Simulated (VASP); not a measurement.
# Bi4Te2PbSe4 (a cell with a defect) in VASP: further runs, part 2 of 2

VASP 6.6.1. Earlier steps stand in the parts before.

### Step 4. Single point, PBE

File INCAR:

```
SYSTEM = Bi4Te2PbSe4
PREC = Accurate
ENCUT = 520
EDIFF = 1E-6
ISMEAR = -1
SIGMA = 0.1
LREAL = .FALSE.
LASPH = .TRUE.
NELM = 100
ALGO = Normal
ISIF = 2
LWAVE = .FALSE.
LCHARG = .FALSE.
GGA = PE
NBANDS = 66
```

File KPOINTS:

```
regular mesh
0
G
  2 4 2
  0 0 0
```

File POSCAR:

```
Bi4Te2PbSe4
1.0
    6.3645950000      3.5273840000      0.1831180000
   -2.2363710000      3.7262920000      0.0640860000
   -2.0407640000      1.5268490000     10.0262420000
Bi Se Te Pb
4 4 2 1
Direct
    0.1934744057      0.4284769573      0.1985436796
    0.6993593019      0.9206047605      0.2018425096
    0.2781284334      0.0744677374      0.8147372004
    0.7895921292      0.5428301306      0.8162279204
    0.1306762568      0.7479914396      0.6488776199
    0.5625247829      0.1936136956      0.6295271608
    0.3883304463      0.7981684330      0.3594145526
    0.8778769795      0.3321605949      0.3640343091
    1.0012047699      0.9813831039      1.0040451315
    0.4947127338      0.5172123138      0.9945136099
    0.9175697525      0.2585748978      0.6256791359
```

Potentials or basis: VASP PAW PBE potentials, release 64 (Bi_d, Se, Te, Pb_d).

On the command line:

```sh
cat potpaw_PBE.64/Bi_d/POTCAR potpaw_PBE.64/Se/POTCAR potpaw_PBE.64/Te/POTCAR potpaw_PBE.64/Pb_d/POTCAR > POTCAR
mpirun -np 1 vasp_std > vasp.out
```

OUTCAR:

```text
SYSTEM = Bi4Te2PbSe4
   PREC = Accurate
   ENCUT = 520
   EDIFF = 1E-6
   ISMEAR = -1
   LREAL = .FALSE.
   LASPH = .TRUE.
   NELM = 100
   ISIF = 2
   GGA = PE

 ion  position               nearest neighbor table
   1  0.193  0.428  0.199-   7 2.85   8 2.93   9 3.04  10 3.11   7 3.16   9 3.33
   2  0.699  0.921  0.202-   7 2.85   8 2.94   8 2.98   9 3.08  10 3.26  10 3.32
   3  0.278  0.074  0.815-   5 2.63   9 2.87   6 2.88  10 3.07  11 3.15   5 3.19  10 3.28
[... 1044 lines left out ...]
  external PRESSURE =     104.1852046 kB  Pullay stress =       0.0000000 kB

 VOLUME and BASIS-vectors are now :
 -----------------------------------------------------------------------------
  energy-cutoff  :      520.00
  volume of cell :      316.56
      direct lattice vectors                 reciprocal lattice vectors
     6.364595000  3.527384000  0.183118000     0.117711341  0.070417995  0.013235609
    -2.236371000  3.726292000  0.064086000    -0.110837337  0.202762212 -0.053437781
    -2.040764000  1.526849000 10.026242000    -0.001441412 -0.002582126  0.099838098

 POSITION                                       TOTAL-FORCE (eV/Angst)
 -----------------------------------------------------------------------------------
     -0.13203      2.58223      2.05353         0.529350     -0.118640      1.035585
      1.98041      6.20553      2.21079        -0.598441     -0.448554      0.476848
     -0.05905      2.50253      8.22445         1.372187      1.949462      0.038010
      2.14574      6.05420      8.36308        -1.492869      0.685175      0.688948
     -2.16529      4.23892      6.57767         1.438103      0.658680     -0.293640
      1.86253      3.66689      6.42721        -1.567066     -1.098852      0.229719
     -0.04691      4.89277      3.72584        -0.138579      0.040630     -0.412197
      4.10159      4.89016      3.83194         0.018652     -0.080926     -1.667807
     -2.19532      3.66735      0.10367        -0.571092     -0.359270      0.610931
     -0.03760      5.19080     10.09497        -0.121526     -0.242819      0.683574
      3.98483      5.15546      6.45780         1.131281     -0.984885     -1.389970
 -----------------------------------------------------------------------------------
    total drift:                               -0.000787      0.000966     -0.000720

  FREE ENERGIE OF THE ION-ELECTRON SYSTEM (eV)
  ---------------------------------------------------
  free  energy   TOTEN  =       -38.1472992228 eV

  energy  without entropy=      -37.9926521758  energy(sigma->0) =      -38.06997570
```

It took 5 min on 1 thread of Intel Xeon Platinum 8488C (Sapphire Rapids), shared host; peak memory 0.5 GiB.

Results:

```
Free energy            : -38.1473 eV
Pressure               : 10.4 GPa
Largest force          : 2.384 eV/Å
Band gap on the k mesh : zero (bands 55 and 56 overlap by 0.58 eV)
```

Forces in eV/Å, atoms in the order of the input:
```
Bi   0.529 -0.119  1.036
Bi  -0.598 -0.449  0.477
Bi   1.372  1.949  0.038
Bi  -1.493  0.685  0.689
Se   1.438  0.659 -0.294
Se  -1.567 -1.099  0.230
Se  -0.139  0.041 -0.412
Se   0.019 -0.081 -1.668
Te  -0.571 -0.359  0.611
Te  -0.122 -0.243  0.684
Pb   1.131 -0.985 -1.390
```

Stress tensor (GPa, compression positive):
```
11.64  1.38 -2.27
 1.38  9.81  0.38
-2.27  0.38  9.80
```

Levels at points of the mesh, in eV from the Fermi level:
| k point | band 51 | band 52 | band 53 | band 54 | band 55 | band 56 | band 57 | band 58 | band 59 | band 60 |
| --- | --- | --- | --- | --- | --- | --- | --- | --- | --- | --- |
| (0.00, 0.00, 0.00) | -1.80 | -1.69 | -1.46 | -1.01 | -0.59 | -0.35 | 0.19 | 0.22 | 0.47 | 1.14 |
| (0.50, 0.00, 0.00) | -1.66 | -1.55 | -1.40 | -1.02 | -0.17 | 0.36 | 0.38 | 0.54 | 0.92 | 1.06 |
| (0.00, 0.50, 0.00) | -2.17 | -1.79 | -1.48 | -0.42 | 0.23 | 0.69 | 0.85 | 0.99 | 1.14 | 1.26 |
| (0.50, 0.50, 0.00) | -2.35 | -2.01 | -1.49 | -1.05 | -0.59 | -0.16 | 0.45 | 0.92 | 1.31 | 1.41 |
| (0.00, 0.00, 0.50) | -1.90 | -1.79 | -1.54 | -1.33 | -0.43 | 0.03 | 0.13 | 0.42 | 0.65 | 0.81 |
| (0.50, 0.00, 0.50) | -2.15 | -1.93 | -1.82 | -0.80 | -0.05 | 0.31 | 0.37 | 0.90 | 1.29 | 1.49 |
| (0.00, 0.50, 0.50) | -2.19 | -1.98 | -1.51 | -0.40 | -0.14 | 0.48 | 0.77 | 0.86 | 1.31 | 1.60 |
| (0.50, 0.50, 0.50) | -2.47 | -1.99 | -1.57 | -1.05 | -0.18 | 0.10 | 0.50 | 0.97 | 1.22 | 1.32 |

Caveat: the k points lie up to 0.43 Å⁻¹ apart, too coarse for converged energies and pressures of a metal; spin-orbit coupling is left out, which moves the levels of the heavy elements.

### Step 5. The runs side by side

| cell | gap on the mesh (eV) | pressure (GPa) | largest force (eV/Å) |
| --- | --- | --- | --- |
| as given, atomic positions A | none | 13.8 | 7.61 |
| as given, atomic positions B | none | 11.8 | 4.54 |
| as given, atomic positions C | none | 10.4 | 2.38 |

Alike in all rows: task single point; level PBE; potentials or basis VASP PAW PBE potentials, release 64 (Bi_d, Se, Te, Pb_d); no spin polarisation; k mesh 2 × 4 × 2; cutoff (eV) 520; smearing fermi-dirac 0.1 eV.

Caveats: all runs use coarse meshes; spin-orbit coupling is left out, which moves the levels of the heavy elements.

Absolute energies hang on the potentials; compare differences alone.
